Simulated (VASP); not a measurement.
GaN, 2 atoms in the cell. Symmetry: I4mm, No. 107, tetragonal system. Conventional cell: a = 3.020 Å, b = 3.020 Å, c = 4.270 Å, α = 90.00°, β = 90.00°, γ = 90.00°. Within 2.5 Å of Ga (site symmetry 4mm) lie 6 N at 1.82 to 2.45 Å. N (site symmetry 4mm) has 6 Ga at 1.82 to 2.45 Å within 2.5 Å.  This cell differs from its parent crystal: all Ga atoms moved +0.312 Å, as atom 1 towards its neighbour atom 2 (N) at 2.135 Å.

* Program: VASP 6.6.1
* Task: single point
* Functional: r2SCAN
* Potentials or basis: VASP PAW PBE potentials, release 64 (Ga_d, N_h)
* Cutoff: 1460 eV
* k mesh: 12 × 12 × 12
* Occupations: gaussian, width 0.05 eV
* Spin: no spin polarisation
* Dipole correction: no
* Further INCAR settings: ALGO = Normal; EDIFF = 1e-06; NBANDS = 16

Potentials or basis: VASP PAW PBE potentials, release 64 (Ga_d, N_h).

Command:

```sh
$ cat potpaw_PBE.64/Ga_d/POTCAR potpaw_PBE.64/N_h/POTCAR > POTCAR
$ cp INCAR.step1 INCAR
$ mpirun -np 1 vasp_std > vasp.out
$ cp INCAR.step2 INCAR
$ mpirun -np 1 vasp_std > vasp.out
```

Hardware: 1 thread of Intel(R) Xeon(R) Platinum 8259CL CPU @ 2.50GHz (Skylake/Cascade Lake) (shared host).

How long does it take, and how much memory?

Run time: 12 min on 1 thread of Intel(R) Xeon(R) Platinum 8259CL CPU @ 2.50GHz (Skylake/Cascade Lake) (shared host), peak memory 0.45 GiB. Counts: k points 163.
